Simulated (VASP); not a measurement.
# NiO2 (C2/m) in VASP: single point with PBEsol

Aim: the single point of NiO2 with PBEsol.

Program: VASP 6.6.1. These are calculated values, not measurements. Logs are shortened: lines on timing, memory, paths and dates and some standing lists are left out, and cuts for length are marked.

## Step 1: The cell of the first run

The structure is monoclinic, space group C2/m (No. 12). Conventional cell: a = 4.875 Å, b = 2.814 Å, c = 4.802 Å, α = 90.00°, β = 109.55°, γ = 90.00°. Within 2.5 Å of Ni (site symmetry 2/m) lie 6 O at 1.92 to 1.95 Å. O (site symmetry m) has 3 Ni at 1.92 to 1.95 Å within 2.5 Å.

## Step 2: Single point, PBEsol, collinear spin, ferromagnetic start

File INCAR:

```
PREC = Accurate
ENCUT = 520
EDIFF = 1E-7
ISMEAR = 0
SIGMA = 0.05
LREAL = False
LASPH = True
NELM = 150
ALGO = Normal
ISIF = 2
LWAVE = False
LCHARG = False
ISPIN = 2
MAGMOM = 4 0 0
LORBIT = 11
LMAXMIX = 4
GGA = PS
NBANDS = 22
```

File KPOINTS:

```
Automatic mesh
0
Gamma
  14 14 8
```

File POSCAR:

```
NiO2
1.0
    2.4376995568     -1.4070497442      0.0000000000
    2.4376995568      1.4070497442      0.0000000000
   -1.6073197078      0.0000000000      4.5253091771
Ni O
1 2
Direct
    0.0000000000      0.0000000000      0.0000000000
    0.7380000000      0.7380000000      0.2310000000
    0.2620000000      0.2620000000      0.7690000000
```

Potentials or basis: VASP PAW PBE potentials, release 64 (Ni, O).

Command:

```sh
$ cat potpaw_PBE.64/Ni/POTCAR potpaw_PBE.64/O/POTCAR > POTCAR
$ mpirun -np 1 vasp_std > vasp.out
```

OUTCAR:

```text
PREC = Accurate
   ENCUT = 520
   EDIFF = 1E-7
   ISMEAR = 0
   LREAL = False
   LASPH = True
   NELM = 150
   ISIF = 2
   ISPIN = 2
   LORBIT = 11
   GGA = PS

 ion  position               nearest neighbor table
   1  0.000  0.000  0.000-   2 1.92   2 1.92   3 1.92   3 1.92   2 1.95   3 1.95
   2  0.738  0.738  0.231-   1 1.92   1 1.92   1 1.95
   3  0.262  0.262  0.769-   1 1.92   1 1.92   1 1.95

  LATTYP: Found a base centered monoclinic cell.
 ALAT       =     4.8753991136
 B/A-ratio  =     0.5772039217
 C/A-ratio  =     0.9850025761
 COS(beta)  =    -0.3346992425

  Lattice vectors:

 A1 = (   2.4376995568,  -1.4070497442,   0.0000000000)
 A2 = (   2.4376995568,   1.4070497442,   0.0000000000)
 A3 = (  -1.6073197078,   0.0000000000,   4.5253091771)

Analysis of symmetry for initial positions (statically):
=====================================================================
 Subroutine PRICEL returns:
 Original cell was already a primitive cell.

 Routine SETGRP: Setting up the symmetry group for a
 base centered monoclinic supercell.

 Subroutine GETGRP returns: Found  4 space group operations
 (whereof  4 operations were pure point group operations)
 out of a pool of  4 trial point group operations.

The static configuration has the point symmetry C_2h.

Analysis of symmetry for dynamics (positions and initial velocities):
=====================================================================
 Subroutine PRICEL returns:
 Original cell was already a primitive cell.

 Routine SETGRP: Setting up the symmetry group for a
 base centered monoclinic supercell.

 Subroutine GETGRP returns: Found  4 space group operations
 (whereof  4 operations were pure point group operations)
 out of a pool of  4 trial point group operations.

The dynamic configuration has the point symmetry C_2h.

Analysis of structural, dynamic, and magnetic symmetry:
=====================================================================
 Subroutine PRICEL returns:
 Original cell was already a primitive cell.

 Routine SETGRP: Setting up the symmetry group for a
 base centered monoclinic supercell.

 Subroutine GETGRP returns: Found  4 space group operations
 (whereof  4 operations were pure point group operations)
 out of a pool of  4 trial point group operations.

The overall configuration has the point symmetry C_2h.

 Subroutine INISYM returns: Found  4 space group operations
 (whereof  4 operations are pure point group operations),
 and found     1 'primitive' translations

----------------------------------------------------------------------------------------

                                     Primitive cell

  volume of cell :      31.0433

  direct lattice vectors                    reciprocal lattice vectors
     2.437699557 -1.407049744  0.000000000     0.205111413 -0.355353464  0.072852396
     2.437699557  1.407049744  0.000000000     0.205111413  0.355353464  0.072852396
    -1.607319708  0.000000000  4.525309177     0.000000000  0.000000000  0.220979376

  length of vectors
     2.814634632  2.814634632  4.802280686     0.416718427  0.416718427  0.220979376

  position of ions in fractional coordinates (direct lattice)
     0.000000000  0.000000000  0.000000000
     0.738000000  0.738000000  0.231000000
     0.262000000  0.262000000  0.769000000

  ion indices of the primitive-cell ions
   primitive index   ion index
                 1           1
                 2           2
                 3           3

----------------------------------------------------------------------------------------

 KPOINTS: Automatic mesh

Automatic generation of k-mesh.
 Grid dimensions read from file:
 generate k-points for:   14   14    8

 Generating k-lattice:

  Cartesian coordinates                     Fractional coordinates (reciprocal lattice)
     0.014650815 -0.025382390  0.005203743     0.071428571  0.000000000  0.000000000
     0.014650815  0.025382390  0.005203743     0.000000000  0.071428571  0.000000000
     0.000000000  0.000000000  0.027622422     0.000000000  0.000000000  0.125000000

  Length of vectors
     0.029765602  0.029765602  0.027622422

  Shift w.r.t. Gamma in fractional coordinates (k-lattice)
     0.000000000  0.000000000  0.000000000

 Subroutine IBZKPT returns following result:
 ===========================================

 Found    429 irreducible k-points:

 Following reciprocal coordinates:
            Coordinates               Weight
  0.000000  0.000000  0.000000      1.000000
  0.071429  0.000000  0.000000      4.000000
  0.142857  0.000000  0.000000      4.000000
  0.214286  0.000000  0.000000      4.000000
  0.285714  0.000000  0.000000      4.000000
  0.357143  0.000000  0.000000      4.000000
[... 16 lines left out ...]
  0.214286  0.142857  0.000000      4.000000
  0.285714  0.142857  0.000000      4.000000
 [... further k-points ...]
   k-points           NKPTS =    429   k-points in BZ     NKDIM =    429   number of bands    NBANDS=     22
   number of dos      NEDOS =    301   number of ions     NIONS =      3
   total plane-waves  NPLWV =  20736
   dimension x,y,z NGX =    24 NGY =   24 NGZ =   36
   dimension x,y,z NGXF=    48 NGYF=   48 NGZF=   72
   ions per type =               1   2
   NGX,Y,Z   is equivalent  to a cutoff of  14.18, 14.18, 12.46 a.u.
   NGXF,Y,Z  is equivalent  to a cutoff of  28.35, 28.35, 24.93 a.u.
 SYSTEM =  unknown system
   PREC   = accura    normal or accurate (medium, high low for compatibility)
   ISTART =      0    job   : 0-new  1-cont  2-samecut
   ICHARG =      2    charge: 1-file 2-atom 10-const
   ISPIN  =      2    spin polarized calculation?
   LNONCOLLINEAR =      F non collinear calculations
   LSORBIT =      F    spin-orbit coupling
   LASPH  =      T    aspherical Exc in radial PAW
   ENCUT  =  520.0 eV  38.22 Ry    6.18 a.u.   5.23  5.23  8.93*2*pi/ulx,y,z
   NELM   =    150;   NELMIN=  2; NELMDL= -5     # of ELM steps
   EDIFF  = 0.1E-06   stopping-criterion for ELM
   LREAL  =      F    real-space projection
   EDIFFG = 0.1E-05   stopping-criterion for IOM
   NSW    =      0    number of steps for IOM
   IBRION =     -1    ionic relax: 0-MD 1-quasi-New 2-CG
   NFREE  =      0    steps in history (QN), initial steepest desc. (CG)
   ISIF   =      2    stress and relaxation
   ISYM   =      2    0-nonsym 1-usesym 2-fastsym
   POTIM  = 0.5000    time-step for ionic-motion
   TEBEG  =    0.0;   TEEND  =   0.0 temperature during run
   PSTRESS=    0.0 pullay stress
   NELECT =      22.0000    total number of electrons
   NUPDOWN=      -1.0000    fix difference up-down
   EMIN   =  10.00;   EMAX   =-10.00  energy-range for DOS
   EFERMI =   0.00;   METHOD = LEGACY
   ISMEAR =     0;   SIGMA  =   0.05  broadening in eV -4-tet -1-fermi 0-gaus
   EFERMI_NEDOS =   21; number of points for ismear=-14 and -15
   IALGO  =     38    algorithm
   IMIX   =      4    mixing-type and parameters
     AMIX     =   0.40;   BMIX     =  1.00
     AMIX_MAG =   1.60;   BMIX_MAG =  1.00
  volume/ion in A,a.u.               =      10.35        69.83
  Fermi-wavevector in a.u.,A,eV,Ry     =   1.459575  2.758197 28.985298  2.130359
  Thomas-Fermi vector in A             =   2.576126
   LORBIT       =     11    0 simple, 1 ext, 2 COOP (PROOUT), +10 PAW based schemes
   GGA     = PS    functional components
   LHFCALC =     F    Hartree Fock is set to
   AEXX    =    0.0000 exact exchange contribution
   IVDW    =     0    specifies the selected vdW correction
   LEPSILON=     F    determine dielectric tensor
   LRPA    =     F    only Hartree local field effects (RPA)
 spin polarized calculation
 Gauss-broadening in eV      SIGMA  =   0.05
  energy-cutoff  :      520.00
  volume of cell :       31.04
 maximum number of plane-waves:       848
 NGX is ok and might be reduce to    24
   NGX = 11   NGY = 11   NGZ = 17

 number of electron      21.9999993 magnetization      -0.0025158

 number of electron      21.9999993 magnetization       0.0001164

 Free energy of the ion-electron system (eV)
  ---------------------------------------------------
  ext. energy  EPLUGINS =         0.00000000
  ---------------------------------------------------
  free energy    TOTEN  =       -18.48172054 eV

  energy without entropy =      -18.48172054  energy(sigma->0) =      -18.48172054

 E-fermi :   2.9158     XC(G=0): -11.2856

 val. band max:        2.6358937352   @ k =   0.1429   0.1429   0.5000
 cond. band min:       3.3005943087   @ k =   0.2857   0.2857   0.5000
 fundamental gap:      0.6647005735
 Fermi energy:         2.9157789852

 spin component 1

 k-point     1 :       0.0000    0.0000    0.0000
  band No.  band energies     occupation
      1     -16.2789      1.00000
      2     -14.2767      1.00000
      3      -3.0438      1.00000
      4      -2.0823      1.00000
      5      -2.0001      1.00000
      6       0.7112      1.00000
[... 574 lines left out ...]
      6      -0.7164      1.00000
[... 14 lines left out ...]
     21      26.5786      0.00000
     22      28.0050      0.00000

 [... further k-points ...]

 spin component 2

 k-point     1 :       0.0000    0.0000    0.0000
  band No.  band energies     occupation
      1     -16.2789      1.00000
      2     -14.2768      1.00000
      3      -3.0438      1.00000
      4      -2.0822      1.00000
      5      -2.0000      1.00000
      6       0.7114      1.00000
[... 574 lines left out ...]
      6      -0.7164      1.00000
[... 14 lines left out ...]
     21      26.5786      0.00000
     22      28.0050      0.00000

 [... further k-points ...]

------------------------ aborting loop because EDIFF is reached ----------------------------------------

  FORCE on cell =-STRESS in cart. coord.  units (eV):
  Direction    XX          YY          ZZ          XY          YZ          ZX
  --------------------------------------------------------------------------------------
  -------------------------------------------------------------------------------------
  Total       -3.0289888     -2.8083830     -3.9747692      0.0000000      0.0000000      0.4185807
  in kB     -156.3292956   -144.9435990   -205.1420135      0.0000000      0.0000000     21.6033895
  external PRESSURE =    -168.8049694 kB  Pullay stress =       0.0000000 kB

 VOLUME and BASIS-vectors are now :
 -----------------------------------------------------------------------------
  energy-cutoff  :      520.00
  volume of cell :       31.04
      direct lattice vectors                 reciprocal lattice vectors
     2.437699557 -1.407049744  0.000000000     0.205111413 -0.355353464  0.072852396
     2.437699557  1.407049744  0.000000000     0.205111413  0.355353464  0.072852396
    -1.607319708  0.000000000  4.525309177     0.000000000  0.000000000  0.220979376

 POSITION                                       TOTAL-FORCE (eV/Angst)
 -----------------------------------------------------------------------------------
      0.00000      0.00000      0.00000         0.000000      0.000000      0.000000
      3.22675      0.00000      1.04535         0.204509      0.000000     -2.035512
      0.04133      0.00000      3.47996        -0.204509      0.000000      2.035512
 -----------------------------------------------------------------------------------
    total drift:                                0.000000      0.000000     -0.000000

  FREE ENERGIE OF THE ION-ELECTRON SYSTEM (eV)
  ---------------------------------------------------
  free  energy   TOTEN  =       -18.4817205418 eV

  energy  without entropy=      -18.4817205418  energy(sigma->0) =      -18.48172054

 total charge

# of ion       s       p       d       tot
------------------------------------------
    1        0.465   0.694   8.157   9.316
    2        1.592   3.249   0.000   4.841
    3        1.592   3.249   0.000   4.841
--------------------------------------------------
tot          3.650   7.191   8.157  18.998

 magnetization (x)

# of ion       s       p       d       tot
------------------------------------------
    1        0.000   0.000   0.000   0.000
    2        0.000  -0.000   0.000  -0.000
    3        0.000  -0.000   0.000  -0.000
--------------------------------------------------
tot          0.000  -0.000   0.000   0.000
```

It took 14 min on 1 thread of Intel Xeon Platinum 8375C at 2.90GHz (Ice Lake), shared host; peak memory 0.5 GiB.

Results:

```yaml
Free_energy: -18.4817 eV
Pressure: -16.9 GPa
Largest_force: 2.046 eV/Å
Band_gap_on_the_k_mesh: 0.66 eV (least direct gap 0.81 eV)
Net_moment: 0.00 μB per cell
Valence_electrons_inside_the_program's_atomic_spheres: Ni 9.32; O 4.84
```

Forces in eV/Å, atoms in the order of the input:
```
Ni   0.000  0.000  0.000
O    0.205  0.000 -2.036
O   -0.205  0.000  2.036
```

Caveat: the stress differs along the axes, from -21 to -14 GPa; the moments typed at the start vanished in this run; semilocal functionals underestimate gaps, and a narrow one can read as zero; the PAW data sets were made with another functional, which shifts forces and pressure a little.
